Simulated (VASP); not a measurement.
# SnSe2 in VASP: a series of runs

SnSe2 is run at these levels: PBEsol; tasks: single point, relaxation of the atoms.

Program: VASP 6.6.1. These are calculated values, not measurements. Logs are shortened: lines on timing, memory, paths and dates and some standing lists are left out, and cuts for length are marked.

**1. The cell of the first run**

The cell holds a slab with vacuum, 3 atoms: a = 3.954 Å, b = 3.954 Å, c = 18.000 Å, α = 90.00°, β = 90.00°, γ = 120.00°.

**2. Single point, PBEsol**

File INCAR:

```
SYSTEM = SnSe2
ALGO = Normal ; EDIFF = 1E-6
ENCUT = 400 ; GGA = PS
GGA_COMPAT = .False. ; ISIF = 2
ISMEAR = -1 ; LASPH = .True.
LCHARG = .False. ; LREAL = .False.
LWAVE = .False. ; NBANDS = 20
NELM = 120 ; NELMDL = -8
PREC = Accurate ; SIGMA = 0.05
```

File KPOINTS:

```
k-points
0
Gamma
  9 9 1
  0 0 0
```

File POSCAR:

```
SnSe2
1.0
    3.9535538850      0.0000000000      0.0000000000
   -1.9767769425      3.4238780996      0.0000000000
    0.0000000000      0.0000000000     18.0000000000
Sn Se
1 2
Direct
    0.0000000000      0.0000000000      0.5000000000
    0.3333330000      0.6666670000      0.5852590000
    0.6666670000      0.3333330000      0.4147410000
```

Potentials or basis: VASP PAW PBE potentials, release 64 (Sn_d, Se).

On the command line:

```console
$ cat potpaw_PBE.64/Sn_d/POTCAR potpaw_PBE.64/Se/POTCAR > POTCAR
$ mpirun -np 1 vasp_std > vasp.out
```

OUTCAR:

```text
SYSTEM = SnSe2
   EDIFF = 1E-6
   ENCUT = 400
   GGA = PS
   ISIF = 2
   ISMEAR = -1
   LASPH = .True.
   LREAL = .False.
   NELM = 120
   NELMDL = -8
   PREC = Accurate

 ion  position               nearest neighbor table
   1  0.000  0.000  0.500-   2 2.75   3 2.75   2 2.75   3 2.75   3 2.75   2 2.75
   2  0.333  0.667  0.585-   1 2.75   1 2.75   1 2.75
   3  0.667  0.333  0.415-   1 2.75   1 2.75   1 2.75

  LATTYP: Found a hexagonal cell.
 ALAT       =     3.9535538850
 C/A-ratio  =     4.5528657313

  Lattice vectors:

 A1 = (   3.9535538850,   0.0000000000,   0.0000000000)
 A2 = (  -1.9767769425,   3.4238780996,   0.0000000000)
 A3 = (   0.0000000000,   0.0000000000,  18.0000000000)

Analysis of symmetry for initial positions (statically):
=====================================================================
 Subroutine PRICEL returns:
 Original cell was already a primitive cell.

 Routine SETGRP: Setting up the symmetry group for a
 hexagonal supercell.

 Subroutine GETGRP returns: Found 12 space group operations
 (whereof 12 operations were pure point group operations)
 out of a pool of 24 trial point group operations.

The static configuration has the point symmetry D_3d.

Analysis of symmetry for dynamics (positions and initial velocities):
=====================================================================
 Subroutine PRICEL returns:
 Original cell was already a primitive cell.

 Routine SETGRP: Setting up the symmetry group for a
 hexagonal supercell.

 Subroutine GETGRP returns: Found 12 space group operations
 (whereof 12 operations were pure point group operations)
 out of a pool of 24 trial point group operations.

The dynamic configuration has the point symmetry D_3d.

 Subroutine INISYM returns: Found 12 space group operations
 (whereof 12 operations are pure point group operations),
 and found     1 'primitive' translations

----------------------------------------------------------------------------------------

                                     Primitive cell

  volume of cell :     243.6568

  direct lattice vectors                    reciprocal lattice vectors
     3.953553885  0.000000000  0.000000000     0.252936985  0.146033236  0.000000000
    -1.976776942  3.423878100  0.000000000     0.000000000  0.292066473  0.000000000
[... 68 lines left out ...]
   ISPIN  =      1    spin polarized calculation?
   LNONCOLLINEAR =      F non collinear calculations
   LSORBIT =      F    spin-orbit coupling
   LASPH  =      T    aspherical Exc in radial PAW
   ENCUT  =  400.0 eV  29.40 Ry    5.42 a.u.   6.45  6.45 29.35*2*pi/ulx,y,z
   NELM   =    120;   NELMIN=  2; NELMDL= -8     # of ELM steps
   EDIFF  = 0.1E-05   stopping-criterion for ELM
   LREAL  =      F    real-space projection
   EDIFFG = 0.1E-04   stopping-criterion for IOM
   NSW    =      0    number of steps for IOM
   IBRION =     -1    ionic relax: 0-MD 1-quasi-New 2-CG
   NFREE  =      0    steps in history (QN), initial steepest desc. (CG)
   ISIF   =      2    stress and relaxation
   ISYM   =      2    0-nonsym 1-usesym 2-fastsym
   POTIM  = 0.5000    time-step for ionic-motion
   TEBEG  =    0.0;   TEEND  =   0.0 temperature during run
   PSTRESS=    0.0 pullay stress
   NELECT =      26.0000    total number of electrons
   NUPDOWN=      -1.0000    fix difference up-down
   EMIN   =  10.00;   EMAX   =-10.00  energy-range for DOS
   EFERMI =   0.00;   METHOD = LEGACY
   ISMEAR =    -1;   SIGMA  =   0.05  broadening in eV -4-tet -1-fermi 0-gaus
   EFERMI_NEDOS =   21; number of points for ismear=-14 and -15
   IALGO  =     38    algorithm
   IMIX   =      4    mixing-type and parameters
     AMIX     =   0.40;   BMIX     =  1.00
     AMIX_MAG =   1.60;   BMIX_MAG =  1.00
  volume/ion in A,a.u.               =      81.22       548.09
  Fermi-wavevector in a.u.,A,eV,Ry     =   0.776497  1.467367  8.203600  0.602948
  Thomas-Fermi vector in A             =   1.878987
   LORBIT       =      0    0 simple, 1 ext, 2 COOP (PROOUT), +10 PAW based schemes
   GGA     = PS    functional components
   LHFCALC =     F    Hartree Fock is set to
   AEXX    =    0.0000 exact exchange contribution
   IVDW    =     0    specifies the selected vdW correction
   LEPSILON=     F    determine dielectric tensor
   LRPA    =     F    only Hartree local field effects (RPA)
 non-spin polarized calculation
  energy-cutoff  :      400.00
  volume of cell :      243.66
 maximum number of plane-waves:      4473
 NGX is ok and might be reduce to    28
   NGX = 13   NGY = 13   NGZ = 59

 number of electron      25.9999991 magnetization

 Free energy of the ion-electron system (eV)
  ---------------------------------------------------
  ext. energy  EPLUGINS =         0.00000000
  ---------------------------------------------------
  free energy    TOTEN  =       -12.83733042 eV

  energy without entropy =      -12.83731339  energy(sigma->0) =      -12.83732190

 E-fermi :  -2.6254     XC(G=0):  -3.6776

 val. band max:       -3.1248453483   @ k =   0.1111  -0.0000   0.0000
 cond. band min:      -2.1678095621   @ k =   0.4444  -0.0000   0.0000
 fundamental gap:      0.9570357862
 Fermi energy:        -2.6254285598

 k-point     1 :       0.0000    0.0000    0.0000
  band No.  band energies     occupation
      1     -23.9822      2.00000
      2     -23.9822      2.00000
      3     -23.9623      2.00000
      4     -23.9483      2.00000
      5     -23.9483      2.00000
      6     -16.2299      2.00000
[... 265 lines left out ...]
     19       5.3729      0.00000
     20       5.3729      0.00000

------------------------ aborting loop because EDIFF is reached ----------------------------------------

  FORCE on cell =-STRESS in cart. coord.  units (eV):
  Direction    XX          YY          ZZ          XY          YZ          ZX
  --------------------------------------------------------------------------------------
  -------------------------------------------------------------------------------------
  Total       -2.1862035     -2.1862035      0.0246534      0.0000000     -0.0000000      0.0000000
  in kB      -14.3754919    -14.3754919      0.1621095      0.0000000     -0.0000000      0.0000000
  external PRESSURE =      -9.5296248 kB  Pullay stress =       0.0000000 kB

 VOLUME and BASIS-vectors are now :
 -----------------------------------------------------------------------------
  energy-cutoff  :      400.00
  volume of cell :      243.66
      direct lattice vectors                 reciprocal lattice vectors
     3.953553885  0.000000000  0.000000000     0.252936985  0.146033236  0.000000000
    -1.976776942  3.423878100  0.000000000     0.000000000  0.292066473  0.000000000
     0.000000000  0.000000000 18.000000000     0.000000000  0.000000000  0.055555556

 POSITION                                       TOTAL-FORCE (eV/Angst)
 -----------------------------------------------------------------------------------
      0.00000      0.00000      9.00000         0.000000      0.000000     -0.000000
     -0.00000      2.28259     10.53466        -0.000000      0.000000      0.017583
      1.97678      1.14129      7.46534         0.000000     -0.000000     -0.017583
 -----------------------------------------------------------------------------------
    total drift:                               -0.000000      0.000000      0.000000

  FREE ENERGIE OF THE ION-ELECTRON SYSTEM (eV)
  ---------------------------------------------------
  free  energy   TOTEN  =       -12.8373304174 eV

  energy  without entropy=      -12.8373133915  energy(sigma->0) =      -12.83732190
```

stdout:

```text
POSCAR found type information on POSCAR SnSe
 POSCAR found :  2 types and       3 ions
 scaLAPACK will be used
 -----------------------------------------------------------------------------
|                                                                             |
|                                                                             |
|     You enforced a specific xc type in the INCAR file but a different       |
|     I HOPE YOU KNOW WHAT YOU ARE DOING!                                     |
|                                                                             |
 -----------------------------------------------------------------------------

 LDA part: xc-table for (Slater+PW92), standard interpolation
 POSCAR, INCAR and KPOINTS ok, starting setup
 FFT: planning ... GRIDC
 FFT: planning ... GRID_SOFT
 FFT: planning ... GRID
 WAVECAR not read
 entering main loop
```

It took 2.4 min on 1 thread of Intel Xeon 8259CL, shared host; peak memory 0.31 GiB.

Results:

| Property | Result |
| --- | --- |
| Free energy | -12.8373 eV |
| Largest force | 0.018 eV/Å |
| Band gap on the k mesh | 0.96 eV (least direct gap 1.15 eV) |

Forces in eV/Å, atoms in the order of the input:
```
Sn   0.000  0.000  0.000
Se   0.000  0.000  0.018
Se   0.000  0.000 -0.018
```

Caveat: there is no dipole correction, which matters where the two faces differ; the PAW data sets were made with another functional, which shifts forces and pressure a little; spin-orbit coupling is left out, which moves the levels of the heavy elements.

(Continued in part 2 of 2.)
